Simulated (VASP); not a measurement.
Wanted: the native input for a VASP 6.6.1 run.

```yaml
Task: single point
Functional: PBE
Dispersion: D3(BJ)
Potentials_or_basis: VASP PAW PBE potentials, release 64 (Al, N)
Cutoff: 520 eV
k_mesh: 9 × 9 × 1
Occupations: gaussian, width 0.05 eV
Spin: no spin polarisation
Dipole_correction: yes
Further_INCAR_settings: ALGO = Normal; EDIFF = 1e-06; NBANDS = 16; NELMDL = -8
```

The structure of AlN lies in POSCAR:

```
AlN
1.0
    3.1214342214      0.0000000000      0.0000000000
   -1.5607171107      2.7032413320      0.0000000000
    0.0000000000      0.0000000000     17.5000000000
Al N
2 2
Direct
    0.3333333333      0.6666666667      0.2571428571
    0.6666666667      1.3333333333      0.4914285714
    0.6666666667      0.3333333333      0.2571428571
    0.3333333333      1.6666666667      0.4914285714
```

This cell differs from its parent crystal: layers slid over each other.

The input as run:

INCAR

```
PREC = Accurate
ENCUT = 520
EDIFF = 1E-6
ISMEAR = 0
SIGMA = 0.05
LREAL = F
LASPH = T
NELM = 120
ALGO = Normal
ISIF = 2
LWAVE = F
LCHARG = T
LDIPOL = T
IDIPOL = 3
DIPOL = 0.5 0.5 0.374
GGA = PE
IVDW = 12
LELF = T
LVHAR = T
LVACPOTAV = T
NBANDS = 16
GGA_COMPAT = F
NELMDL = -8
```

KPOINTS

```
regular mesh
0
Gamma
  9 9 1
```

Potentials or basis: VASP PAW PBE potentials, release 64 (Al, N).

Launch:

```console
$ cat potpaw_PBE.64/Al/POTCAR potpaw_PBE.64/N/POTCAR > POTCAR
$ mpirun -np 1 vasp_std > vasp.out
```

Results of the run:

The largest force is 0.155 eV/Å. The band gap on the k mesh is 2.57 eV (least direct gap 3.26 eV). The dispersion energy per atom is -0.121 eV.

Caveat: the cell differs from its parent crystal (layers slid over each other).

It took 59 s on 1 thread of Intel Xeon 8259CL (shared host), peak memory 0.27 GiB.
